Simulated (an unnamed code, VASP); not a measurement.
## Two plane-wave programs on InO5

```
CELL_PARAMETERS angstrom
0.00000 3.07879 3.07879
3.07879 0.00000 3.07879
3.07879 3.07879 0.00000
ATOMIC_POSITIONS crystal
In 0.00000 0.00000 0.00000
O 0.37530 0.87410 0.37530
O 0.37530 0.37530 0.87410
O 0.37530 0.37530 0.37530
O 0.87410 0.37530 0.37530
O 0.75000 0.75000 0.75000
```

Change from the starting cell: species swapped into the ErCu5 type (F-43m, No. 216).

Alike in both runs: task relaxation of cell and atoms; functional PBE; k mesh 10 × 10 × 10; occupations gaussian, width 0.1 eV; collinear spin.

```csv
,VASP,unnamed code
version,VASP 6.6.1,unnamed code
potentials or method,"VASP PAW PBE potentials, release 64 (In_d, O)","scalar-relativistic, plane waves, PAW"
plane-wave cutoff (eV),600,420
valence electrons in the cell,43,43
```

|  | VASP | unnamed code | unnamed code less VASP |
| --- | --- | --- | --- |
| gap on the k mesh at the Fermi level, each at its own relaxed structure (eV) | none | none | - |
| net moment per atom (μB) | 0.49 | 0.49 | +0.001 |
| size of the moment on the site where the two differ most (μB) | 1.04 | 1.21 | +0.171 |
| relaxed volume (Å³/atom) | 9.69 | 9.71 | +0.019 |
| relaxed length of the cell vector where the two differ most in proportion (Å) | 4.348 | 4.351 | +0.0028 |

Site moments also hang on the region over which each program counts them. A gap of «none» marks a metal or a gap that the smearing closes.

Run times:

|  | VASP | unnamed code |
| --- | --- | --- |
| wall time | not given | 65 s |
| run on | 1 core | 1 thread |
| processor | Intel Xeon 6975P-C (Granite Rapids) | Arm Neoverse V2 |
| launch command | `mpirun -np 1 vasp_std > vasp.out` | `dft run input.yaml --threads 1 --pin off --max-ram 2560MiB --backend cpu --events-out ev --progress --plain --runs-dir out` |

Each time is that of a single run on a host shared with other jobs, which can slow it. The unnamed code's time covers its whole relaxation, of 4 steps. The unnamed code was a development build. These times show the scale of the cost.
